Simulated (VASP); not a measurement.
# TaN in VASP: a series of runs, part 2 of 2

VASP 6.6.1. Earlier steps stand in the parts before.

### 4 Single point, PBE

This run uses another cell than the first one, of 11.48 Å³/atom.

File INCAR:

```
PREC = Accurate ; ENCUT = 520
EDIFF = 1E-6 ; ISMEAR = 0
SIGMA = 0.15 ; LREAL = F
LASPH = T ; NELM = 100
ALGO = Normal ; ISIF = 2
LWAVE = F ; LCHARG = T
GGA = PE ; LELF = T
LVHAR = T ; NBANDS = 24
```

File KPOINTS:

```
Automatic mesh
0
Gamma
  15 15 8
```

File POSCAR:

```
TaN
1.0
    2.9947808983      0.0000000000      0.0000000000
   -1.4973904492      2.5935563367      0.0000000000
    0.0000000000      0.0000000000      5.9142266377
Ta N
2 2
Direct
    0.0000000000      0.0000000000      0.0000000000
    0.0000000000      0.0000000000      0.5000000000
    0.3333333333      0.6666666667      0.2500000000
    0.6666666667      0.3333333333      0.7500000000
```

Potentials or basis: VASP PAW PBE potentials, release 64 (Ta_pv, N).

On the command line:

```
$ cat potpaw_PBE.64/Ta_pv/POTCAR potpaw_PBE.64/N/POTCAR > POTCAR
$ mpirun -np 1 vasp_std > vasp.out
```

OUTCAR:

```text
PREC = Accurate
   ENCUT = 520
   EDIFF = 1E-6
   ISMEAR = 0
   LREAL = F
   LASPH = T
   NELM = 100
   ISIF = 2
   GGA = PE

 ion  position               nearest neighbor table
   1  0.000  0.000  0.000-   3 2.28   4 2.28   4 2.28   3 2.28   4 2.28   3 2.28   2 2.96   2 2.96

   2  0.000  0.000  0.500-   3 2.28   4 2.28   4 2.28   3 2.28   4 2.28   3 2.28   1 2.96   1 2.96

   3  0.333  0.667  0.250-   1 2.28   2 2.28   1 2.28   2 2.28   1 2.28   2 2.28
   4  0.667  0.333  0.750-   1 2.28   2 2.28   1 2.28   2 2.28   1 2.28   2 2.28

  LATTYP: Found a hexagonal cell.
 ALAT       =     2.9947808983
 C/A-ratio  =     1.9748445174

  Lattice vectors:

 A1 = (   2.9947808983,   0.0000000000,   0.0000000000)
 A2 = (  -1.4973904492,   2.5935563367,   0.0000000000)
 A3 = (   0.0000000000,   0.0000000000,   5.9142266377)

Analysis of symmetry for initial positions (statically):
=====================================================================
 Subroutine PRICEL returns:
 Original cell was already a primitive cell.

 Routine SETGRP: Setting up the symmetry group for a
 hexagonal supercell.

 Subroutine GETGRP returns: Found 24 space group operations
 (whereof 12 operations were pure point group operations)
 out of a pool of 24 trial point group operations.

The static configuration has the point symmetry D_3d.
 The point group associated with its full space group is D_6h.

Analysis of symmetry for dynamics (positions and initial velocities):
=====================================================================
 Subroutine PRICEL returns:
 Original cell was already a primitive cell.

 Routine SETGRP: Setting up the symmetry group for a
 hexagonal supercell.

 Subroutine GETGRP returns: Found 24 space group operations
 (whereof 12 operations were pure point group operations)
 out of a pool of 24 trial point group operations.
[... 122 lines left out ...]
   EFERMI_NEDOS =   21; number of points for ismear=-14 and -15
   IALGO  =     38    algorithm
   IMIX   =      4    mixing-type and parameters
     AMIX     =   0.40;   BMIX     =  1.00
     AMIX_MAG =   1.60;   BMIX_MAG =  1.00
  volume/ion in A,a.u.               =      11.48        77.50
  Fermi-wavevector in a.u.,A,eV,Ry     =   1.451238  2.742442 28.655111  2.106091
  Thomas-Fermi vector in A             =   2.568758
   LORBIT       =      0    0 simple, 1 ext, 2 COOP (PROOUT), +10 PAW based schemes
   GGA     = PE    functional components
   LHFCALC =     F    Hartree Fock is set to
   AEXX    =    0.0000 exact exchange contribution
   IVDW    =     0    specifies the selected vdW correction
   LEPSILON=     F    determine dielectric tensor
   LRPA    =     F    only Hartree local field effects (RPA)
 non-spin polarized calculation
 Gauss-broadening in eV      SIGMA  =   0.15
  energy-cutoff  :      520.00
  volume of cell :       45.94
 maximum number of plane-waves:      1269
 NGX is ok and might be reduce to    24

 number of electron      32.0000000 magnetization

 Free energy of the ion-electron system (eV)
  ---------------------------------------------------
  ext. energy  EPLUGINS =         0.00000000
  ---------------------------------------------------
  free energy    TOTEN  =       -43.89982910 eV

  energy without entropy =      -43.88552396  energy(sigma->0) =      -43.89267653

 E-fermi :   7.6884     XC(G=0): -12.9954

 val. band max:        7.6865183679   @ k =   0.1333   0.0000   0.0000
 cond. band min:       7.6972299671   @ k =   0.0000   0.0000   0.1250
 fundamental gap:      0.0107115992
 Fermi energy:         7.6883706846

 k-point     1 :       0.0000    0.0000    0.0000
  band No.  band energies     occupation
      1     -28.0032      2.00000
      2     -27.2963      2.00000
      3     -27.1642      2.00000
      4     -27.1642      2.00000
      5     -27.1040      2.00000
      6     -27.1040      2.00000
[... 637 lines left out ...]
     23      13.6215      0.00000
     24      14.7047      0.00000

 [... further k-points ...]

------------------------ aborting loop because EDIFF is reached ----------------------------------------

  FORCE on cell =-STRESS in cart. coord.  units (eV):
  Direction    XX          YY          ZZ          XY          YZ          ZX
  --------------------------------------------------------------------------------------
  -------------------------------------------------------------------------------------
  Total       -5.1140259     -5.1140259     -1.8037858      0.0000000     -0.0000000      0.0000000
  in kB     -178.3671200   -178.3671200    -62.9124848      0.0000000     -0.0000000      0.0000000
  external PRESSURE =    -139.8822416 kB  Pullay stress =       0.0000000 kB

 VOLUME and BASIS-vectors are now :
 -----------------------------------------------------------------------------
  energy-cutoff  :      520.00
  volume of cell :       45.94
      direct lattice vectors                 reciprocal lattice vectors
     2.994780898  0.000000000  0.000000000     0.333914244  0.192785479  0.000000000
    -1.497390449  2.593556337  0.000000000     0.000000000  0.385570957  0.000000000
     0.000000000  0.000000000  5.914226638     0.000000000  0.000000000  0.169083815

 POSITION                                       TOTAL-FORCE (eV/Angst)
 -----------------------------------------------------------------------------------
      0.00000      0.00000      0.00000        -0.000000      0.000000     -0.000000
      0.00000      0.00000      2.95711        -0.000000      0.000000     -0.000000
     -0.00000      1.72904      1.47856         0.000000     -0.000000      0.000000
      1.49739      0.86452      4.43567        -0.000000      0.000000      0.000000
 -----------------------------------------------------------------------------------
    total drift:                               -0.000000      0.000000      0.000000

  FREE ENERGIE OF THE ION-ELECTRON SYSTEM (eV)
  ---------------------------------------------------
  free  energy   TOTEN  =       -43.8998290985 eV

  energy  without entropy=      -43.8855239616  energy(sigma->0) =      -43.89267653
```

stdout:

```text
POSCAR found type information on POSCAR TaN
 POSCAR found :  2 types and       4 ions
 scaLAPACK will be used
 LDA part: xc-table for (Slater+PW92), standard interpolation
 POSCAR, INCAR and KPOINTS ok, starting setup
 FFT: planning ... GRIDC
 FFT: planning ... GRID_SOFT
 FFT: planning ... GRID
 WAVECAR not read
 entering main loop
```

Run time: 51 s. Hardware: 1 thread of Intel Xeon 6975P-C (Granite Rapids), shared host; peak memory 0.26 GiB.

Results:

```yaml
Free_energy: -43.8998 eV
Pressure: -14.0 GPa
Band_gap_on_the_k_mesh: zero (bands 16 and 17 overlap by 0.86 eV)
```

Levels at points of the mesh, in eV from the Fermi level:
```csv
k point,band 14,band 15,band 16,band 17,band 18,band 19
"(0.00, 0.00, 0.00)",-2.11,-2.11,-0.24,-0.24,0.35,0.35
"(0.00, 0.00, 0.50)",-3.91,-0.53,-0.53,0.85,0.85,0.85
```

Caveat: the stress differs along the axes, from -18 to -6 GPa; spin-orbit coupling is left out, which moves the levels of the heavy elements.

### 5 Single point, PBE

This run uses another cell than the first one, of 11.78 Å³/atom.

File INCAR:

```
  ALGO = Normal
  EDIFF = 1E-6
  ENCUT = 520
  GGA = PE
  ISIF = 2
  ISMEAR = 0
  LASPH = T
  LCHARG = F
  LREAL = F
  LWAVE = F
  NBANDS = 24
  NELM = 60
  PREC = Accurate
  SIGMA = 0.15
```

File KPOINTS:

```
k-points
0
Gamma
  15 15 8
```

POSCAR, as its differences from that of step 4:

```diff
@@ -2,4 +2,4 @@
 1.0
-    2.9947808983      0.0000000000      0.0000000000
-   -1.4973904492      2.5935563367      0.0000000000
+    3.0335756640      0.0000000000      0.0000000000
+   -1.5167878320      2.6271535893      0.0000000000
     0.0000000000      0.0000000000      5.9142266377
```

On the command line:

```
$ cat potpaw_PBE.64/Ta_pv/POTCAR potpaw_PBE.64/N/POTCAR > POTCAR
$ mpirun -np 1 vasp_std > vasp.out
```

It took 51 s on 1 thread of Intel Xeon 6975P-C (Granite Rapids), shared host; peak memory 0.27 GiB.

It converged, with:

| Property | Result |
| --- | --- |
| Free energy | -43.7388 eV |
| Pressure | -19.9 GPa |
| Band gap on the k mesh | zero (bands 16 and 17 overlap by 0.91 eV) |

Stress tensor (GPa, compression positive):
```
-25.25   0.00   0.00
  0.00 -25.25   0.00
  0.00   0.00  -9.34
```

Levels at points of the mesh, in eV from the Fermi level:
```
           k point  band 12  band 13  band 14  band 15  band 16  band 17  band 18  band 19  band 20  band 21
(0.00, 0.00, 0.00)    -3.90    -3.33    -2.16    -2.16    -0.24    -0.24     0.26     0.26     2.05     2.67
(0.00, 0.00, 0.50)    -3.93    -3.93    -3.93    -0.47    -0.47     0.79     0.79     0.79     0.79     3.87
```

Caveat: the stress differs along the axes, from -25 to -9 GPa; spin-orbit coupling is left out, which moves the levels of the heavy elements.

### 6 Single point, PBE (atoms displaced along a vibrational mode, the cell strained)

File INCAR:

```
SYSTEM = TaN
PREC = Accurate
ENCUT = 520
EDIFF = 1E-6
ISMEAR = 0
SIGMA = 0.15
LREAL = .FALSE.
LASPH = .TRUE.
NELM = 60
ALGO = Normal
ISIF = 2
LWAVE = .FALSE.
LCHARG = .FALSE.
GGA = PE
NBANDS = 24
```

File KPOINTS:

```
regular mesh
0
G
  15 15 8
  0 0 0
```

File POSCAR:

```
TaN
1.0
    2.8002236898      0.0000000000      0.0000000000
   -1.4001118449      2.4250648517      0.0000000000
    0.0000000000      0.0000000000      5.9142266377
Ta N
2 2
Direct
   -0.0171414877      0.0000000000      0.0000000000
    0.0171414877      0.0000000000      0.5000000000
    0.3333333333      0.6666666667      0.2500000000
    0.6666666667      0.3333333333      0.7500000000
```

Potentials or basis: VASP PAW PBE potentials, release 64 (Ta_pv, N).

On the command line:

```
$ cat potpaw_PBE.64/Ta_pv/POTCAR potpaw_PBE.64/N/POTCAR > POTCAR
$ mpirun -np 1 vasp_std > vasp.out
```

It took 1.9 min on 1 thread of Intel Xeon 6975P-C (Granite Rapids), shared host; peak memory 0.38 GiB.

The run converged. Its results:

```yaml
Free_energy: -43.5797 eV
Pressure: 32.3 GPa
Largest_force: 0.799 eV/Å
Band_gap_on_the_k_mesh: zero (bands 16 and 17 overlap by 1.11 eV)
```

Forces on the atoms (eV/Å):
```
Ta   0.799  0.000  0.000
Ta  -0.799  0.000  0.000
N    0.000 -0.016  0.000
N    0.000  0.016  0.000
```

Stress tensor (GPa, compression positive):
```
40.56  0.00  0.00
 0.00 40.38  0.00
 0.00  0.00 15.87
```

Levels at points of the mesh, in eV from the Fermi level:
| k point | band 13 | band 14 | band 15 | band 16 | band 17 | band 18 | band 19 | band 20 |
| --- | --- | --- | --- | --- | --- | --- | --- | --- |
| (0.00, 0.00, 0.00) | -3.62 | -1.76 | -1.75 | -0.22 | -0.22 | 0.91 | 0.92 | 1.86 |
| (0.00, 0.00, 0.50) | -3.71 | -3.71 | -0.94 | -0.94 | 1.20 | 1.20 | 1.20 | 1.20 |

Caveat: the cell differs from its parent crystal (atoms displaced along a vibrational mode, the cell strained); the stress differs along the axes, from 16 to 41 GPa; spin-orbit coupling is left out, which moves the levels of the heavy elements.

### 7 Summary

| cell | gap on the mesh (eV) | pressure (GPa) |
| --- | --- | --- |
| a = 2.878, b = 2.878, c = 5.914 Å, angles 90.0, 90.0, 120.0°, 4 atoms, atomic positions A | none | 9.8 |
| a = 2.956, b = 2.956, c = 5.914 Å, angles 90.0, 90.0, 120.0°, 4 atoms, atomic positions A | none | -7.1 |
| a = 2.995, b = 2.995, c = 5.914 Å, angles 90.0, 90.0, 120.0°, 4 atoms, atomic positions A | none | -14.0 |
| a = 3.034, b = 3.034, c = 5.914 Å, angles 90.0, 90.0, 120.0°, 4 atoms, atomic positions A | none | -19.9 |
| a = 2.800, b = 2.800, c = 5.914 Å, angles 90.0, 90.0, 120.0°, 4 atoms, atomic positions B | none | 32.3 |

Alike in all rows: task single point; level PBE; potentials or basis VASP PAW PBE potentials, release 64 (Ta_pv, N); no spin polarisation; k mesh 15 × 15 × 8; cutoff (eV) 520; smearing gaussian 0.15 eV.

Caveats: spin-orbit coupling is left out, which moves the levels of the heavy elements; the stress differs along the axes, from 5 to 12 GPa (at least some runs); the stress differs along the axes, from -9 to -3 GPa (at least some runs); the stress differs along the axes, from -18 to -6 GPa (at least some runs); the stress differs along the axes, from -25 to -9 GPa (at least some runs); the stress differs along the axes, from 16 to 41 GPa (at least some runs).

Absolute energies hang on the potentials; compare differences alone.

The gap in the log of VASP goes by the Fermi energy; the results here count the filled bands.